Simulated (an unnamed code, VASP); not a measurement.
NiO in VASP and in the unnamed code

INCAR

```
SYSTEM = NiO
ALGO = Normal
EDIFF = 1E-6
ENCUT = 600
GGA = PE
GGA_COMPAT = .FALSE.
ISIF = 2
ISMEAR = -1
ISPIN = 2
LASPH = .TRUE.
LCHARG = .TRUE.
LDAU = .TRUE.
LDAUJ = 0 0
LDAUL = 2 -1
LDAUPRINT = 1
LDAUTYPE = 2
LDAUU = 3.94 0
LELF = .TRUE.
LMAXMIX = 4
LORBIT = 11
LREAL = .FALSE.
LVHAR = .TRUE.
LWAVE = .FALSE.
MAGMOM = 2 2 0 0
NBANDS = 28
NELM = 200
PREC = Accurate
SIGMA = 0.1
```

The input KPOINTS:

```
k-points
0
G
  7 7 5
  0 0 0
```

Contents of POSCAR:

```
NiO
1.0
    2.0938732700      2.0938732700      0.0000000000
   -2.0938732700      2.0938732700      0.0000000000
    0.0000000000      0.0000000000      4.1877465500
Ni O
2 2
Direct
    0.0000000000      0.0000000000      0.0000000000
    0.5000000000      0.5000000000      0.5000000000
    0.0000000000      0.0000000000      0.5000000000
    0.5000000000      0.5000000000      0.0000000000
```

Input for the unnamed code:

```yaml
crystal:
  lattice:
    - [2.09387327, 2.09387327, 0.0]
    - [-2.09387327, 2.09387327, 0.0]
    - [0.0, 0.0, 4.18774655]
  atoms:
    - { symbol: Ni, position: [0.0, 0.0, 0.0], spin: 2.0 }
    - { symbol: Ni, position: [0.5, 0.5, 0.5], spin: 2.0 }
    - { symbol: O, position: [0.0, 0.0, 0.5] }
    - { symbol: O, position: [0.5, 0.5, 0.0] }
kpoints:
  mp_grid: { grid: [7, 7, 5], shift: [0, 0, 0] }
  band_path:
    path:
      - [0.0, 0.0, 0.0]
      - [0.5, 0.5, 0.0]
      - [0.625, 0.375, 0.25]
      - [0.75, 0.0, 0.0]
      - [0.0, 0.0, 0.0]
      - [0.5, 0.0, 0.5]
      - [0.75, 0.25, 0.0]
      - [0.5, 0.5, 0.0]
    npoints: 8
magnetization:
  spin_polarized: true
scf:
  occupations: { method: fermi_dirac }
  lower_state_search: "off"
  max_iter: 200
hamiltonian:
  pseudopotentials: { kind: paw }
  xc: pbe
  hubbard:
    projectors: all-electron-ortho-atomic
    sites: [{ species: Ni, l: d, u_eff: 3.94 }]
basis:
  ecutwfc: 420
  fft_grid_basis: typed
output:
  forces: true
  stress: true
  eigenvalues: true
  bader: true
  populations: true
  elf: true
  write_potential: true
  volumetric_format: npy
  dos:
    e_range: [-12, 8]
    de: 0.05
    projected: { site_lists: { Ni: [Ni], O: [O] } }
checkpoint:
  read: saved_state
```

Alike in both runs: task single point; functional PBE; k mesh 7 × 7 × 5; collinear spin; Hubbard terms Ni d U = 3.94 eV.

|  | VASP | unnamed code |
| --- | --- | --- |
| version | VASP 6.6.1 | unnamed code |
| potentials or method | VASP PAW PBE potentials, release 64 (Ni, O), cutoff 600 eV | PAW plane waves |
| occupations | fermi-dirac, width 0.1 eV | fermi-dirac |
| valence electrons in the cell | 32 | 48 |

```csv
,VASP,unnamed code,unnamed code less VASP
pressure (GPa),3.1,9.6,+6.51
net moment per atom (μB),1.00,1.00,0.000
size of the moment on the site where the two differ most (μB),1.75,1.68,-0.072
```

Site moments also hang on the region over which each program counts them. The programs project onto different local orbitals, so the same U acts differently, and such runs can settle in different states. VASP's potentials hold 32 valence electrons a cell and the unnamed code's 48, so a difference there can come from the potentials and not from the codes. The unnamed code's warnings: stability check not made.
